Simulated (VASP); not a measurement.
# CoN3 (P4/mmm) in VASP: single point with PBE+U

Aim: the single point of CoN3 with PBE+U.

Everything below comes from runs of VASP 6.6.1. Logs are shortened: lines on timing, memory, paths and dates and some standing lists are left out, and cuts for length are marked.

### 1 The cell of the first run

Symmetry: P4/mmm, No. 123, tetragonal system. The conventional cell has a = 3.197 Å, b = 3.197 Å, c = 3.183 Å, α = 90.00°, β = 90.00°, γ = 90.00°. Co (site symmetry 4/mmm) has 12 N at 2.26 Å within 3.0 Å. N (site symmetry 4/mmm) has 8 N at 2.26 Å and 4 Co at 2.26 Å within 3.0 Å. N (site symmetry mmm) has 4 Co at 2.26 Å and 8 N at 2.26 Å within 3.0 Å.

### 2 Single point, PBE+U, collinear spin, ferromagnetic start

Contents of INCAR:

```
SYSTEM = CoN3
PREC = Accurate
ENCUT = 600
EDIFF = 1E-6
ISMEAR = -1
SIGMA = 0.1
LREAL = .False.
LASPH = .True.
NELM = 200
ALGO = Normal
ISIF = 2
LWAVE = .False.
LCHARG = .False.
ISPIN = 2
MAGMOM = 1.7 0 0 0
LORBIT = 11
LMAXMIX = 4
LDAU = .True.
LDAUTYPE = 2
LDAUL = 2 -1
LDAUU = 2.5 0
LDAUJ = 0 0
LDAUPRINT = 1
GGA = PE
NBANDS = 24
GGA_COMPAT = .False.
```

Contents of KPOINTS:

```
Automatic mesh
0
Gamma
  6 6 6
  0 0 0
```

Contents of POSCAR:

```
CoN3
1.0
    3.1974640000      0.0000000000      0.0000000000
    0.0000000000      3.1974640000      0.0000000000
    0.0000000000      0.0000000000      3.1833490000
Co N
1 3
Direct
    0.0000000000      0.0000000000      0.0000000000
    0.5000000000      0.5000000000      0.0000000000
    0.5000000000      0.0000000000      0.5000000000
    0.0000000000      0.5000000000      0.5000000000
```

Potentials or basis: VASP PAW PBE potentials, release 64 (Co, N).

On the command line:

```console
$ cat potpaw_PBE.64/Co/POTCAR potpaw_PBE.64/N/POTCAR > POTCAR
$ mpirun -np 1 vasp_std > vasp.out
```

OUTCAR:

```text
SYSTEM = CoN3
   PREC = Accurate
   ENCUT = 600
   EDIFF = 1E-6
   ISMEAR = -1
   LREAL = .False.
   LASPH = .True.
   NELM = 200
   ISIF = 2
   ISPIN = 2
   LORBIT = 11
   GGA = PE

 ion  position               nearest neighbor table
   1  0.000  0.000  0.000-   3 2.26   4 2.26   3 2.26   4 2.26   4 2.26   4 2.26   3 2.26   3 2.26
                             2 2.26   2 2.26   2 2.26   2 2.26
   2  0.500  0.500  0.000-   1 2.26   1 2.26   1 2.26   1 2.26
   3  0.500  0.000  0.500-   1 2.26   1 2.26   1 2.26   1 2.26
   4  0.000  0.500  0.500-   1 2.26   1 2.26   1 2.26   1 2.26

  LATTYP: Found a simple tetragonal cell.
 ALAT       =     3.1974640000
 C/A-ratio  =     0.9955855641

  Lattice vectors:

 A1 = (   3.1974640000,   0.0000000000,   0.0000000000)
 A2 = (   0.0000000000,   3.1974640000,   0.0000000000)
 A3 = (   0.0000000000,   0.0000000000,   3.1833490000)

Analysis of symmetry for initial positions (statically):
=====================================================================
 Subroutine PRICEL returns:
 Original cell was already a primitive cell.

 Routine SETGRP: Setting up the symmetry group for a
 simple tetragonal supercell.

 Subroutine GETGRP returns: Found 16 space group operations
 (whereof 16 operations were pure point group operations)
 out of a pool of 16 trial point group operations.

The static configuration has the point symmetry D_4h.

Analysis of symmetry for dynamics (positions and initial velocities):
=====================================================================
 Subroutine PRICEL returns:
 Original cell was already a primitive cell.

 Routine SETGRP: Setting up the symmetry group for a
 simple tetragonal supercell.

 Subroutine GETGRP returns: Found 16 space group operations
 (whereof 16 operations were pure point group operations)
 out of a pool of 16 trial point group operations.

The dynamic configuration has the point symmetry D_4h.

Analysis of structural, dynamic, and magnetic symmetry:
=====================================================================
 Subroutine PRICEL returns:
 Original cell was already a primitive cell.

 Routine SETGRP: Setting up the symmetry group for a
 simple tetragonal supercell.

 Subroutine GETGRP returns: Found 16 space group operations
 (whereof 16 operations were pure point group operations)
 out of a pool of 16 trial point group operations.

The overall configuration has the point symmetry D_4h.

 Subroutine INISYM returns: Found 16 space group operations
 (whereof 16 operations are pure point group operations),
 and found     1 'primitive' translations

----------------------------------------------------------------------------------------

                                     Primitive cell

  volume of cell :      32.5458

  direct lattice vectors                    reciprocal lattice vectors
     3.197464000  0.000000000  0.000000000     0.312747853  0.000000000  0.000000000
     0.000000000  3.197464000  0.000000000     0.000000000  0.312747853  0.000000000
     0.000000000  0.000000000  3.183349000     0.000000000  0.000000000  0.314134580

  length of vectors
     3.197464000  3.197464000  3.183349000     0.312747853  0.312747853  0.314134580

  position of ions in fractional coordinates (direct lattice)
     0.000000000  0.000000000  0.000000000
     0.500000000  0.500000000  0.000000000
     0.500000000  0.000000000  0.500000000
     0.000000000  0.500000000  0.500000000

  ion indices of the primitive-cell ions
   primitive index   ion index
                 1           1
                 2           2
                 3           3
                 4           4

----------------------------------------------------------------------------------------

[... 79 lines left out ...]
   PSTRESS=    0.0 pullay stress
   NELECT =      24.0000    total number of electrons
   NUPDOWN=      -1.0000    fix difference up-down
   EMIN   =  10.00;   EMAX   =-10.00  energy-range for DOS
   EFERMI =   0.00;   METHOD = LEGACY
   ISMEAR =    -1;   SIGMA  =   0.10  broadening in eV -4-tet -1-fermi 0-gaus
   EFERMI_NEDOS =   21; number of points for ismear=-14 and -15
   IALGO  =     38    algorithm
   IMIX   =      4    mixing-type and parameters
     AMIX     =   0.40;   BMIX     =  1.00
     AMIX_MAG =   1.60;   BMIX_MAG =  1.00
  volume/ion in A,a.u.               =       8.14        54.91
  Fermi-wavevector in a.u.,A,eV,Ry     =   1.479040  2.794981 29.763570  2.187561
  Thomas-Fermi vector in A             =   2.593247
   LORBIT       =     11    0 simple, 1 ext, 2 COOP (PROOUT), +10 PAW based schemes
 LDA+U is selected, type is set to LDAUTYPE =  2
   angular momentum for each species LDAUL =     2   -1
   U (eV)           for each species LDAUU =   2.5  0.0
   J (eV)           for each species LDAUJ =   0.0  0.0
   GGA     = PE    functional components
   LHFCALC =     F    Hartree Fock is set to
   AEXX    =    0.0000 exact exchange contribution
   IVDW    =     0    specifies the selected vdW correction
   LEPSILON=     F    determine dielectric tensor
   LRPA    =     F    only Hartree local field effects (RPA)
 spin polarized calculation
  energy-cutoff  :      600.00
  volume of cell :       32.55
 maximum number of plane-waves:      1108
 NGX is ok and might be reduce to    28

atom =   1  type =  1  l = 2

 onsite density matrix

spin component  1

  0.9567  0.0000  0.0000 -0.0000 -0.0000
  0.0000  0.9559 -0.0000  0.0000 -0.0000
  0.0000 -0.0000  0.9230 -0.0000 -0.0000
 -0.0000  0.0000 -0.0000  0.9559  0.0000
 -0.0000 -0.0000 -0.0000  0.0000  0.9217

spin component  2

  0.2404 -0.0000  0.0000  0.0000  0.0000
 -0.0000  0.2423  0.0000  0.0000  0.0000
  0.0000  0.0000  0.8783 -0.0000  0.0000
  0.0000  0.0000 -0.0000  0.2423  0.0000
  0.0000  0.0000  0.0000  0.0000  0.8762

 occupancies and eigenvectors

  o =  0.2404  v =  0.0000  0.0000  0.0000  0.0000  0.0000  1.0000  0.0000  0.0000  0.0000  0.0000      0.0000  0.0000  0.0000  0.0000  0.0000  0.0000  0.0000  0.0000  0.0000  0.0000
  o =  0.2423  v =  0.0000  0.0000  0.0000  0.0000  0.0000  0.0000 -0.9871  0.0000  0.1603  0.0000      0.0000  0.0000  0.0000  0.0000  0.0000  0.0000  0.0000  0.0000  0.0000  0.0000
  o =  0.2423  v =  0.0000  0.0000  0.0000  0.0000  0.0000  0.0000  0.1603  0.0000  0.9871  0.0000      0.0000  0.0000  0.0000  0.0000  0.0000  0.0000  0.0000  0.0000  0.0000  0.0000
  o =  0.8762  v =  0.0000  0.0000  0.0000  0.0000  0.0000  0.0000  0.0000 -0.0000 -0.0000  1.0000      0.0000  0.0000  0.0000  0.0000  0.0000  0.0000  0.0000  0.0000  0.0000  0.0000
  o =  0.8783  v =  0.0000  0.0000  0.0000  0.0000  0.0000  0.0000 -0.0000 -1.0000  0.0000 -0.0000      0.0000  0.0000  0.0000  0.0000  0.0000  0.0000  0.0000  0.0000  0.0000  0.0000
  o =  0.9217  v =  0.0000 -0.0000 -0.0000  0.0000 -1.0000  0.0000  0.0000  0.0000  0.0000  0.0000      0.0000  0.0000  0.0000  0.0000  0.0000  0.0000  0.0000  0.0000  0.0000  0.0000
  o =  0.9230  v =  0.0000 -0.0000 -1.0000 -0.0000  0.0000  0.0000  0.0000  0.0000  0.0000  0.0000      0.0000  0.0000  0.0000  0.0000  0.0000  0.0000  0.0000  0.0000  0.0000  0.0000
  o =  0.9559  v =  0.0000 -0.5435  0.0000  0.8394  0.0000  0.0000  0.0000  0.0000  0.0000  0.0000      0.0000  0.0000  0.0000  0.0000  0.0000  0.0000  0.0000  0.0000  0.0000  0.0000
  o =  0.9559  v =  0.0000 -0.8394  0.0000 -0.5435  0.0000  0.0000  0.0000  0.0000  0.0000  0.0000      0.0000  0.0000  0.0000  0.0000  0.0000  0.0000  0.0000  0.0000  0.0000  0.0000
  o =  0.9567  v =  1.0000  0.0000  0.0000  0.0000  0.0000  0.0000  0.0000  0.0000  0.0000  0.0000      0.0000  0.0000  0.0000  0.0000  0.0000  0.0000  0.0000  0.0000  0.0000  0.0000

 number of electron      24.0000006 magnetization       2.1747279

 Free energy of the ion-electron system (eV)
  ---------------------------------------------------
  ext. energy  EPLUGINS =         0.00000000
  ---------------------------------------------------
  free energy    TOTEN  =       -19.74514718 eV

  energy without entropy =      -19.69117751  energy(sigma->0) =      -19.71816234

 E-fermi :   7.6413     XC(G=0): -12.9286

 val. band max:        7.6215582125   @ k =   0.5000   0.1667   0.5000
 cond. band min:       7.6612000306   @ k =   0.5000   0.0000   0.5000
 fundamental gap:      0.0396418180
 Fermi energy:         7.6413380884

 spin component 1

 k-point     1 :       0.0000    0.0000    0.0000
  band No.  band energies     occupation
      1     -11.2038      1.00000
      2      -3.9828      1.00000
      3      -3.9255      1.00000
      4       1.8809      1.00000
      5       1.8809      1.00000
      6       1.9325      1.00000
[... 1289 lines left out ...]
     23      28.8756      0.00000
     24      30.1040      0.00000

 [... further k-points ...]

------------------------ aborting loop because EDIFF is reached ----------------------------------------

  FORCE on cell =-STRESS in cart. coord.  units (eV):
  Direction    XX          YY          ZZ          XY          YZ          ZX
  --------------------------------------------------------------------------------------
  -------------------------------------------------------------------------------------
  Total        0.4524500      0.4524500      0.4280257      0.0000000     -0.0000000      0.0000000
  in kB       22.2733550     22.2733550     21.0709848      0.0000000     -0.0000000      0.0000000
  external PRESSURE =      21.8725649 kB  Pullay stress =       0.0000000 kB

 VOLUME and BASIS-vectors are now :
 -----------------------------------------------------------------------------
  energy-cutoff  :      600.00
  volume of cell :       32.55
      direct lattice vectors                 reciprocal lattice vectors
     3.197464000  0.000000000  0.000000000     0.312747853  0.000000000  0.000000000
     0.000000000  3.197464000  0.000000000     0.000000000  0.312747853  0.000000000
     0.000000000  0.000000000  3.183349000     0.000000000  0.000000000  0.314134580

 POSITION                                       TOTAL-FORCE (eV/Angst)
 -----------------------------------------------------------------------------------
      0.00000      0.00000      0.00000         0.000000      0.000000      0.000000
      1.59873      1.59873      0.00000         0.000000      0.000000      0.000000
      1.59873      0.00000      1.59167         0.000000      0.000000      0.000000
      0.00000      1.59873      1.59167         0.000000      0.000000      0.000000
 -----------------------------------------------------------------------------------
    total drift:                               -0.000000      0.000000      0.000000

  FREE ENERGIE OF THE ION-ELECTRON SYSTEM (eV)
  ---------------------------------------------------
  free  energy   TOTEN  =       -19.7451471753 eV

  energy  without entropy=      -19.6911775128  energy(sigma->0) =      -19.71816234

 total charge

# of ion       s       p       d       tot
------------------------------------------
    1        0.303   0.404   7.167   7.873
    2        1.401   1.993   0.000   3.393
    3        1.399   1.996   0.000   3.395
    4        1.399   1.996   0.000   3.395
--------------------------------------------------
tot          4.502   6.388   7.167  18.057

 magnetization (x)

# of ion       s       p       d       tot
------------------------------------------
    1        0.015   0.016   2.234   2.266
    2        0.003  -0.029   0.000  -0.026
    3        0.003  -0.026   0.000  -0.023
    4        0.003  -0.026   0.000  -0.023
--------------------------------------------------
tot          0.024  -0.064   2.234   2.194
```

Wall time 92 s (1 thread of Intel Xeon 8481C, shared host); peak memory 0.21 GiB.

What came out:

```yaml
Free_energy: -19.7451 eV
Pressure: 2.2 GPa
Net_moment: 2.17 μB per cell
Site_moments: Co +2.27; N -0.03, -0.02 (each value once) μB
Valence_electrons_inside_the_program's_atomic_spheres: Co 7.87; N 3.39, 3.40 (each value once)
```

Eigenvalues of the final occupation matrices:
| site | spin | trace | eigenvalues |
| --- | --- | --- | --- |
| site 1 d | 1 | 4.71 | 0.92 0.92 0.96 0.96 0.96 |
| site 1 d | 2 | 2.48 | 0.24 0.24 0.24 0.88 0.88 |

Caveat: a cell with one magnetic atom can't hold antiferromagnetic order, which such compounds often take.
